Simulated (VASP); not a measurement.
Hf4Si3O16 (a cell with a defect): single point with PBE

The system is Hf4Si3O16 (a cell with a defect).

```xyz
23
Lattice="6.6465 0.0000 0.0000 0.0000 6.6465 0.0000 0.0000 0.0000 6.0147" Properties=species:S:1:pos:R:3 pbc="T T T"
Hf    0.0217    0.0517    0.1765
Hf    3.1850    3.3209    2.4418
Hf    0.3085    3.3838    1.2133
Hf    3.3530   -0.0143    4.5587
Si   -2.2381    3.3109    5.2070
Si    3.3619    0.0093    1.5384
Si    0.0372    0.0301    3.1075
O     0.0502    5.4393    2.0754
O     3.5864    1.8872    5.1171
O     1.3785    3.3524    3.0670
O     4.6379   -0.0445    0.5997
O     2.1186    0.0496    0.5310
O     4.9531    3.3469    3.6571
O     0.0084    1.2617    2.0644
O     3.5240    4.7157    5.1082
O     2.1930    3.2210    0.7117
O     5.3911   -0.0219    4.0572
O     0.0906    4.7686    5.6597
O     3.4020    1.2294    2.5786
O    -0.0593    1.9479    5.6186
O     3.3113    5.4264    2.5678
O     1.3429    0.0626    4.0548
O     4.7926    3.3690    0.8155
```

```yaml
Program: VASP 6.6.1
Task: single point
Functional: PBE
Potentials_or_basis: VASP PAW PBE potentials, release 64 (Hf_pv, Si, O)
Cutoff: 520 eV
k_mesh: 1 × 1 × 1
Occupations: fermi-dirac, width 0.01 eV
Spin: no spin polarisation
Dipole_correction: no
Charge: -4
Further_INCAR_settings: ALGO = Normal; EDIFF = 1e-06; NBANDS = 91; NELECT = 152.0
```

```yaml
Largest_force: 0.207 eV/Å
```

Forces in eV/Å, atoms in the order of the input:
```
Hf  -0.016  0.001  0.041
Hf   0.009 -0.006 -0.037
Hf   0.020  0.017 -0.048
Hf   0.019  0.012  0.020
Si   0.003 -0.011  0.044
Si  -0.005  0.006 -0.018
Si   0.013  0.004  0.033
O    0.014 -0.095 -0.139
O   -0.030 -0.194 -0.065
O    0.063  0.005 -0.143
O    0.164  0.005 -0.093
O   -0.136 -0.002 -0.103
O   -0.069  0.005 -0.152
O    0.016  0.072 -0.144
O   -0.026  0.188 -0.063
O   -0.078  0.021  0.166
O   -0.150 -0.003  0.088
O    0.003  0.055  0.130
O   -0.019  0.135  0.071
O    0.008 -0.076  0.112
O   -0.018 -0.138  0.074
O    0.146 -0.004  0.087
O    0.068  0.005  0.140
```

Levels at points of the mesh, in eV from the Fermi level:
```tsv
k point	band 74	band 75	band 76	band 77	band 78	band 79
(0.00, 0.00, 0.00)	-0.81	-0.41	-0.24	3.97	4.17	4.24
```

It took 53 s on 1 thread of Intel Xeon 8481C, on a shared host, peak memory 0.32 GiB.

Caveat: the k points lie up to 1.04 Å⁻¹ apart, too coarse for converged energies, forces and pressures; the cell carries a net charge on a neutralising background, which shifts energy and pressure; the cell is charged against a uniform background, so pressure and absolute levels hang on convention; spin-orbit coupling is left out, which moves the levels of the heavy elements.
